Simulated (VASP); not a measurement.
# GaN (I-4m2) in VASP: a series of runs, part 3 of 3

VASP 6.6.1. Earlier steps stand in the parts before.

## (5) Single point, PBE (uniaxial z strain +1.0%)

INCAR

```
SYSTEM = GaN
PREC = Accurate ; ENCUT = 520
EDIFF = 1E-6 ; ISMEAR = 0
SIGMA = 0.01 ; LREAL = .False.
LASPH = .True. ; NELM = 80
ALGO = Normal ; ISIF = 2
LWAVE = .False. ; LCHARG = .False.
GGA = PE ; NBANDS = 16
```

KPOINTS

```
Automatic mesh
0
Gamma
  6 6 6
  0 0 0
```

POSCAR

```
GaN
1.0
    0.0000000000      2.2489525411      2.2714420665
    2.2489525411      0.0000000000      2.2714420665
    2.2489525411      2.2489525411      0.0000000000
Ga N
1 1
Direct
    0.0000000000      0.0000000000      0.0000000000
    0.2500000000      0.2500000000      0.2500000000
```

Potentials or basis: VASP PAW PBE potentials, release 64 (Ga_d, N).

On the command line:

```console
$ cat potpaw_PBE.64/Ga_d/POTCAR potpaw_PBE.64/N/POTCAR > POTCAR
$ mpirun -np 1 vasp_std > vasp.out
```

OUTCAR:

```text
SYSTEM = GaN
   PREC = Accurate
   ENCUT = 520
   EDIFF = 1E-6
   ISMEAR = 0
   LREAL = .False.
   LASPH = .True.
   NELM = 80
   ISIF = 2
   GGA = PE

 ion  position               nearest neighbor table
   1  0.000  0.000  0.000-   2 1.95   2 1.95   2 1.95   2 1.95
   2  0.250  0.250  0.250-   1 1.95   1 1.95   1 1.95   1 1.95

  LATTYP: Found a body centered tetragonal cell.
 ALAT       =     3.1804991848
 C/A-ratio  =     1.4283556980

  Lattice vectors:

 A1 = (  -2.2489525411,   0.0000000000,   2.2714420665)
 A2 = (   2.2489525411,   0.0000000000,   2.2714420665)
 A3 = (   0.0000000000,   2.2489525411,  -2.2714420665)

Analysis of symmetry for initial positions (statically):
=====================================================================
 Subroutine PRICEL returns:
 Original cell was already a primitive cell.

 Routine SETGRP: Setting up the symmetry group for a
 body centered tetragonal supercell.

 Subroutine GETGRP returns: Found  8 space group operations
 (whereof  8 operations were pure point group operations)
 out of a pool of 16 trial point group operations.

The static configuration has the point symmetry D_2d.

Analysis of symmetry for dynamics (positions and initial velocities):
=====================================================================
 Subroutine PRICEL returns:
 Original cell was already a primitive cell.

 Routine SETGRP: Setting up the symmetry group for a
 body centered tetragonal supercell.

 Subroutine GETGRP returns: Found  8 space group operations
 (whereof  8 operations were pure point group operations)
 out of a pool of 16 trial point group operations.

The dynamic configuration has the point symmetry D_2d.

 Subroutine INISYM returns: Found  8 space group operations
 (whereof  8 operations are pure point group operations),
 and found     1 'primitive' translations

----------------------------------------------------------------------------------------

                                     Primitive cell

  volume of cell :      22.9769

  direct lattice vectors                    reciprocal lattice vectors
     0.000000000  2.248952541  2.271442067    -0.222325723  0.222325723  0.220124478
     2.248952541  0.000000000  2.271442067     0.222325723 -0.222325723  0.220124478
     2.248952541  2.248952541  0.000000000     0.222325723  0.222325723 -0.220124478

  length of vectors
     3.196441239  3.196441239  3.180499185     0.383812767  0.383812767  0.383812767

  position of ions in fractional coordinates (direct lattice)
     0.000000000  0.000000000  0.000000000
     0.250000000  0.250000000  0.250000000

  ion indices of the primitive-cell ions
   primitive index   ion index
                 1           1
                 2           2

----------------------------------------------------------------------------------------

 KPOINTS: Automatic mesh

Automatic generation of k-mesh.
 Grid dimensions read from file:
 generate k-points for:    6    6    6

 Generating k-lattice:

  Cartesian coordinates                     Fractional coordinates (reciprocal lattice)
    -0.037054287  0.037054287  0.036687413     0.166666667 -0.000000000  0.000000000
     0.037054287 -0.037054287  0.036687413    -0.000000000  0.166666667  0.000000000
     0.037054287  0.037054287 -0.036687413     0.000000000  0.000000000  0.166666667

  Length of vectors
     0.063968795  0.063968795  0.063968795

  Shift w.r.t. Gamma in fractional coordinates (k-lattice)
     0.000000000  0.000000000  0.000000000

 Subroutine IBZKPT returns following result:
 ===========================================

 Found     30 irreducible k-points:

 Following reciprocal coordinates:
            Coordinates               Weight
  0.000000  0.000000  0.000000      1.000000
  0.166667  0.000000  0.000000      8.000000
  0.333333 -0.000000  0.000000      8.000000
  0.500000  0.000000  0.000000      4.000000
  0.166667  0.166667  0.000000      2.000000
  0.333333  0.166667  0.000000      8.000000
[... 16 lines left out ...]
  0.333333  0.000000  0.333333      4.000000
  0.500000 -0.000000  0.333333     16.000000
 [... further k-points ...]
   k-points           NKPTS =     30   k-points in BZ     NKDIM =     30   number of bands    NBANDS=     16
   number of dos      NEDOS =    301   number of ions     NIONS =      2
   total plane-waves  NPLWV =  13824
   dimension x,y,z NGX =    24 NGY =   24 NGZ =   24
   dimension x,y,z NGXF=    48 NGYF=   48 NGZF=   48
   ions per type =               1   1
   NGX,Y,Z   is equivalent  to a cutoff of  12.48, 12.48, 12.54 a.u.
   NGXF,Y,Z  is equivalent  to a cutoff of  24.96, 24.96, 25.09 a.u.
 SYSTEM =  GaN
   PREC   = accura    normal or accurate (medium, high low for compatibility)
   ISTART =      0    job   : 0-new  1-cont  2-samecut
   ICHARG =      2    charge: 1-file 2-atom 10-const
   ISPIN  =      1    spin polarized calculation?
   LNONCOLLINEAR =      F non collinear calculations
   LSORBIT =      F    spin-orbit coupling
   LASPH  =      T    aspherical Exc in radial PAW
   ENCUT  =  520.0 eV  38.22 Ry    6.18 a.u.   5.94  5.94  5.91*2*pi/ulx,y,z
   NELM   =     80;   NELMIN=  2; NELMDL= -5     # of ELM steps
   EDIFF  = 0.1E-05   stopping-criterion for ELM
   LREAL  =      F    real-space projection
   EDIFFG = 0.1E-04   stopping-criterion for IOM
   NSW    =      0    number of steps for IOM
   IBRION =     -1    ionic relax: 0-MD 1-quasi-New 2-CG
   NFREE  =      0    steps in history (QN), initial steepest desc. (CG)
   ISIF   =      2    stress and relaxation
   ISYM   =      2    0-nonsym 1-usesym 2-fastsym
   POTIM  = 0.5000    time-step for ionic-motion
   TEBEG  =    0.0;   TEEND  =   0.0 temperature during run
   PSTRESS=    0.0 pullay stress
   NELECT =      18.0000    total number of electrons
   NUPDOWN=      -1.0000    fix difference up-down
   EMIN   =  10.00;   EMAX   =-10.00  energy-range for DOS
   EFERMI =   0.00;   METHOD = LEGACY
   ISMEAR =     0;   SIGMA  =   0.01  broadening in eV -4-tet -1-fermi 0-gaus
   EFERMI_NEDOS =   21; number of points for ismear=-14 and -15
   IALGO  =     38    algorithm
   IMIX   =      4    mixing-type and parameters
     AMIX     =   0.40;   BMIX     =  1.00
     AMIX_MAG =   1.60;   BMIX_MAG =  1.00
  volume/ion in A,a.u.               =      11.49        77.53
  Fermi-wavevector in a.u.,A,eV,Ry     =   1.509159  2.851896 30.988086  2.277560
  Thomas-Fermi vector in A             =   2.619518
   LORBIT       =      0    0 simple, 1 ext, 2 COOP (PROOUT), +10 PAW based schemes
   GGA     = PE    functional components
   LHFCALC =     F    Hartree Fock is set to
   AEXX    =    0.0000 exact exchange contribution
   IVDW    =     0    specifies the selected vdW correction
   LEPSILON=     F    determine dielectric tensor
   LRPA    =     F    only Hartree local field effects (RPA)
 non-spin polarized calculation
 Gauss-broadening in eV      SIGMA  =   0.01
  energy-cutoff  :      520.00
  volume of cell :       22.98
 maximum number of plane-waves:       636
   NGX = 11   NGY = 11   NGZ = 11

 number of electron      18.0000001 magnetization

 Free energy of the ion-electron system (eV)
  ---------------------------------------------------
  ext. energy  EPLUGINS =         0.00000000
  ---------------------------------------------------
  free energy    TOTEN  =       -12.14075701 eV

  energy without entropy =      -12.14075701  energy(sigma->0) =      -12.14075701

 E-fermi :   5.3486     XC(G=0): -11.6451

 val. band max:        5.2596319610   @ k =   0.0000   0.0000   0.0000
 cond. band min:       6.9409289618   @ k =   0.0000   0.0000   0.0000
 fundamental gap:      1.6812970007
 Fermi energy:         5.3485791952

 k-point     1 :       0.0000    0.0000    0.0000
  band No.  band energies     occupation
      1     -10.6575      2.00000
      2      -8.2067      2.00000
      3      -8.1959      2.00000
      4      -8.1959      2.00000
      5      -7.8842      2.00000
      6      -7.8840      2.00000
[... 8 lines left out ...]
     15      23.8494      0.00000
     16      24.1766      0.00000
[... 419 lines left out ...]
 k-point    24 :       0.5000   -0.0000    0.3333
  band No.  band energies     occupation
      1      -9.6228      2.00000
      2      -8.0850      2.00000
      3      -7.9544      2.00000
      4      -7.9479      2.00000
      5      -7.8224      2.00000
      6      -6.3509      2.00000
[... 8 lines left out ...]
     15      27.5759      0.00000
     16      27.7108      0.00000

 [... further k-points ...]

------------------------ aborting loop because EDIFF is reached ----------------------------------------

  FORCE on cell =-STRESS in cart. coord.  units (eV):
  Direction    XX          YY          ZZ          XY          YZ          ZX
  --------------------------------------------------------------------------------------
  -------------------------------------------------------------------------------------
  Total        0.6757190      0.6757190      0.4986168      0.0000000      0.0000000     -0.0000000
  in kB       47.1177456     47.1177456     34.7684417      0.0000000      0.0000000     -0.0000000
  external PRESSURE =      43.0013110 kB  Pullay stress =       0.0000000 kB

 VOLUME and BASIS-vectors are now :
 -----------------------------------------------------------------------------
  energy-cutoff  :      520.00
  volume of cell :       22.98
      direct lattice vectors                 reciprocal lattice vectors
     0.000000000  2.248952541  2.271442067    -0.222325723  0.222325723  0.220124478
     2.248952541  0.000000000  2.271442067     0.222325723 -0.222325723  0.220124478
     2.248952541  2.248952541  0.000000000     0.222325723  0.222325723 -0.220124478

 POSITION                                       TOTAL-FORCE (eV/Angst)
 -----------------------------------------------------------------------------------
      0.00000      0.00000      0.00000        -0.000000     -0.000000      0.000000
      1.12448      1.12448      1.13572         0.000000      0.000000     -0.000000
 -----------------------------------------------------------------------------------
    total drift:                                0.000001      0.000001      0.000002

  FREE ENERGIE OF THE ION-ELECTRON SYSTEM (eV)
  ---------------------------------------------------
  free  energy   TOTEN  =       -12.1407570145 eV

  energy  without entropy=      -12.1407570145  energy(sigma->0) =      -12.14075701
```

OSZICAR:

```text
N       E                     dE             d eps       ncg     rms          rms(c)
DAV:   1     0.823851975371E+02    0.82385E+02   -0.94110E+03  1056   0.203E+03
DAV:   2    -0.824074249081E+01   -0.90626E+02   -0.84066E+02  1096   0.327E+02
DAV:   3    -0.140748957241E+02   -0.58342E+01   -0.58109E+01  1136   0.708E+01
DAV:   4    -0.141379948178E+02   -0.63099E-01   -0.63091E-01  1224   0.794E+00
DAV:   5    -0.141388828415E+02   -0.88802E-03   -0.88802E-03  1152   0.844E-01    0.771E+00
DAV:   6    -0.121404933950E+02    0.19984E+01   -0.49402E+00  1440   0.396E+01    0.269E+00
DAV:   7    -0.121483398896E+02   -0.78465E-02   -0.31474E-01  1064   0.656E+00    0.176E+00
DAV:   8    -0.121445342076E+02    0.38057E-02   -0.57337E-02  1144   0.320E+00    0.782E-01
DAV:   9    -0.121404849773E+02    0.40492E-02   -0.13778E-02  1416   0.267E+00    0.201E-01
DAV:  10    -0.121408437341E+02   -0.35876E-03   -0.14646E-03  1168   0.523E-01    0.986E-02
DAV:  11    -0.121407524022E+02    0.91332E-04   -0.26095E-04  1384   0.241E-01    0.844E-03
DAV:  12    -0.121407572840E+02   -0.48818E-05   -0.28763E-05  1144   0.493E-02    0.105E-02
DAV:  13    -0.121407570145E+02    0.26955E-06   -0.57082E-07   848   0.141E-02
   1 F= -.12140757E+02 E0= -.12140757E+02  d E =-.228112E-38
```

stdout:

```text
POSCAR found type information on POSCAR GaN
 POSCAR found :  2 types and       2 ions
 scaLAPACK will be used
 LDA part: xc-table for (Slater+PW92), standard interpolation
 POSCAR, INCAR and KPOINTS ok, starting setup
 FFT: planning ... GRIDC
 FFT: planning ... GRID_SOFT
 FFT: planning ... GRID
 WAVECAR not read
 entering main loop
```

It took 18 s on 1 thread of Intel Xeon 8259CL, shared host; peak memory 0.14 GiB.

What came out:

```yaml
Free_energy: -12.1408 eV
Pressure: 4.3 GPa
Band_gap_on_the_k_mesh: 1.68 eV
```

Stress tensor (GPa, compression positive):
```
4.71 0.00 0.00
0.00 4.71 0.00
0.00 0.00 3.48
```

Levels at points of the mesh, in eV from the valence-band top:
```tsv
k point	band 7	band 8	band 9	band 10	band 11	band 12
(0.00, 0.00, 0.00)	-0.05	0.00	0.00	1.68	10.25	10.25
(0.50, 0.00, 0.00)	-7.03	-1.02	-0.94	4.59	8.69	10.26
(0.50, 0.50, 0.00)	-6.20	-2.65	-2.65	3.37	6.72	11.57
(0.50, 0.00, 0.50)	-6.09	-2.73	-2.73	3.31	6.57	11.71
```

Caveat: the cell differs from its parent crystal (uniaxial z strain +1.0%); the cell stands under pressure; the structure was generated, so it needn't be the stable form of GaN.

## (6) Single point, PBE (uniaxial z strain +2.0%)

INCAR

```
SYSTEM = GaN
PREC     = Accurate       ! precision mode
ENCUT    = 520            ! plane-wave cutoff, eV
EDIFF    = 1E-6           ! SCF threshold, eV
ISMEAR   = 0              ! smearing method
SIGMA    = 0.01           ! smearing width, eV
LREAL    = .False.        ! projectors in reciprocal space
LASPH    = .True.         ! aspherical terms in the spheres
NELM     = 80             ! most SCF steps
ALGO     = Normal         ! electronic algorithm
ISIF     = 2              ! what is computed and relaxed
LWAVE    = .False.        ! write WAVECAR
LCHARG   = .False.        ! write CHGCAR
GGA      = PE             ! functional
NBANDS   = 16             ! bands
```

KPOINTS

```
regular mesh
0
Gamma
  6 6 6
  0 0 0
```

POSCAR

```
GaN
1.0
    0.0000000000      2.2489525411      2.2939315919
    2.2489525411      0.0000000000      2.2939315919
    2.2489525411      2.2489525411      0.0000000000
Ga N
1 1
Direct
    0.0000000000      0.0000000000      0.0000000000
    0.2500000000      0.2500000000      0.2500000000
```

Potentials or basis: VASP PAW PBE potentials, release 64 (Ga_d, N).

On the command line:

```console
$ cat potpaw_PBE.64/Ga_d/POTCAR potpaw_PBE.64/N/POTCAR > POTCAR
$ mpirun -np 1 vasp_std > vasp.out
```

It took 17 s on 1 thread of Intel Xeon 8259CL, shared host; peak memory 0.14 GiB.

It converged, with:

```
Free energy            : -12.1438 eV
Pressure               : 2.5 GPa
Band gap on the k mesh : 1.60 eV
```

Stress tensor (GPa, compression positive):
```
3.30 0.00 0.00
0.00 3.30 0.00
0.00 0.00 0.77
```

Levels at points of the mesh, in eV from the valence-band top:
| k point | band 7 | band 8 | band 9 | band 10 | band 11 | band 12 |
| --- | --- | --- | --- | --- | --- | --- |
| (0.00, 0.00, 0.00) | -0.09 | 0.00 | 0.00 | 1.60 | 10.16 | 10.16 |
| (0.50, 0.00, 0.00) | -6.98 | -1.06 | -0.91 | 4.50 | 8.63 | 10.13 |
| (0.50, 0.50, 0.00) | -6.24 | -2.59 | -2.59 | 3.40 | 6.75 | 11.40 |
| (0.50, 0.00, 0.50) | -6.03 | -2.74 | -2.73 | 3.27 | 6.44 | 11.67 |

Caveat: the cell differs from its parent crystal (uniaxial z strain +2.0%); the structure was generated, so it needn't be the stable form of GaN.

## (7) Overview

```tsv
cell	gap on the mesh (eV)	pressure (GPa)
a = 3.133, b = 3.133, c = 3.180 Å, angles 59.5, 59.5, 61.0°, 2 atoms	1.87	12.5
a = 3.149, b = 3.149, c = 3.180 Å, angles 59.7, 59.7, 60.7°, 2 atoms	1.83	10.4
a = 3.165, b = 3.165, c = 3.180 Å, angles 59.8, 59.8, 60.3°, 2 atoms	1.80	8.3
a = 3.196, b = 3.196, c = 3.180 Å, angles 60.2, 60.2, 59.7°, 2 atoms	1.68	4.3
a = 3.212, b = 3.212, c = 3.180 Å, angles 60.3, 60.3, 59.3°, 2 atoms	1.60	2.5
```

Alike in all rows: task single point; level PBE; potentials or basis VASP PAW PBE potentials, release 64 (Ga_d, N); no spin polarisation; k mesh 6 × 6 × 6; cutoff (eV) 520; smearing gaussian 0.01 eV.

Caveats: the structure was generated, so it needn't be the stable form of GaN; the cell stands under pressure (at least some runs).

Absolute energies hang on the potentials; compare differences alone.
